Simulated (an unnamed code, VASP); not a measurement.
One calculation of Ga, two programs

```
CELL_PARAMETERS angstrom
2.98522 0.00000 0.00000
-1.49261 2.58528 0.00000
0.00000 0.00000 9.28046
ATOMIC_POSITIONS crystal
Ga 0.00000 0.00000 0.00000
Ga 0.00000 0.00000 0.50000
Ga 0.33333 0.66667 0.25000
Ga 0.66667 0.33333 0.75000
```

Alike in both runs: task single point; functional r2SCAN; k mesh 14 × 14 × 4; occupations fermi-dirac, width 0.1 eV; no spin polarisation.

|  | VASP | unnamed code |
| --- | --- | --- |
| version | VASP 6.6.1 | unnamed code |
| potentials or method | VASP PAW PBE potentials, release 64 (Ga_d) | plane waves (500 eV) with PAW, scalar-relativistic |
| plane-wave cutoff (eV) | 520 | 500 |
| valence electrons in the cell | 52 | 52 |

The unnamed code gave:

| Item | Value |
| --- | --- |
| pressure (GPa) | 0.2 |
| traceless stress, the component that is largest in VASP (GPa) | -0.18 |

**Question.** Estimate VASP's values.

**Answer.** Pressure (GPa): 0.2; traceless stress, the component that is largest in VASP (GPa): -0.26.

VASP's potentials were made for PBE, not for r2SCAN.

Time and hardware:

|  | VASP | unnamed code |
| --- | --- | --- |
| wall time | not given | 22 s |
| run on | 1 core | 1 thread |
| processor | Intel Xeon 6975P-C (Granite Rapids) | Intel Xeon Platinum 8259CL (Skylake/Cascade Lake) |
| launch command | `mpirun -np 1 vasp_std > vasp.out` | `dft run input.yaml --threads 1 --pin off --max-ram 3584MiB --backend cpu --events-out ev --progress --plain --runs-dir out` |

Each run was timed once on a shared host, so it is rough. A time includes anything else that the run computed. The unnamed code was a development build.
